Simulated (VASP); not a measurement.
Wanted: the native input for a VASP 6.6.1 run.

```yaml
Task: single point
Functional: PBE
Dispersion: D3(BJ)
Potentials_or_basis: VASP PAW PBE potentials, release 64 (Si)
Cutoff: 400 eV
k_mesh: 33 × 33 × 1
Occupations: gaussian, width 0.05 eV
Spin: no spin polarisation
Dipole_correction: yes
Further_INCAR_settings: ALGO = Normal; EDIFF = 1e-06; NBANDS = 11; NELMDL = -8
```

The structure of Si lies in POSCAR:

```
Si
1.0
    3.8471915185      0.0000000029      0.0000000000
   -1.9235957618      3.3317655868      0.0000000000
    0.0000000000      0.0000000000     17.4726383964
Si
2
Direct
    0.3333333333      0.6666666667      0.5135251010
    0.6666666667      0.3333333333      0.4864748990
```

The input as run:

INCAR

```
PREC     = Accurate       # precision mode
ENCUT    = 400            # plane-wave cutoff, eV
EDIFF    = 1E-6           # SCF threshold, eV
ISMEAR   = 0              # smearing method
SIGMA    = 0.05           # smearing width, eV
LREAL    = F              # projectors in reciprocal space
LASPH    = T              # aspherical terms in the spheres
NELM     = 120            # most SCF steps
ALGO     = Normal         # electronic algorithm
ISIF     = 2              # what is computed and relaxed
LWAVE    = F              # write WAVECAR
LCHARG   = T              # write CHGCAR
LDIPOL   = T            
IDIPOL   = 3            
DIPOL    = 0.5 0.5 0.500
GGA      = PE             # functional
IVDW     = 12             # dispersion correction
LELF     = T              # ELF
LVHAR    = T            
LVACPOTAV= T            
NBANDS   = 11             # bands
GGA_COMPAT= F            
NELMDL   = -8
```

KPOINTS

```
Automatic mesh
0
Gamma
  33 33 1
```

Potentials or basis: VASP PAW PBE potentials, release 64 (Si).

The run is started by

```bash
$ cat potpaw_PBE.64/Si/POTCAR > POTCAR
$ mpirun -np 1 vasp_std > vasp.out
```

It gave:

* Largest force: 0.006 eV/Å
* Band gap on the k mesh: zero (filled and empty bands touch)
* Dispersion energy per atom: -0.191 eV

Wall time 8.7 min on 1 thread of Intel Xeon 8259CL, with other jobs on the host, peak memory 0.38 GiB.
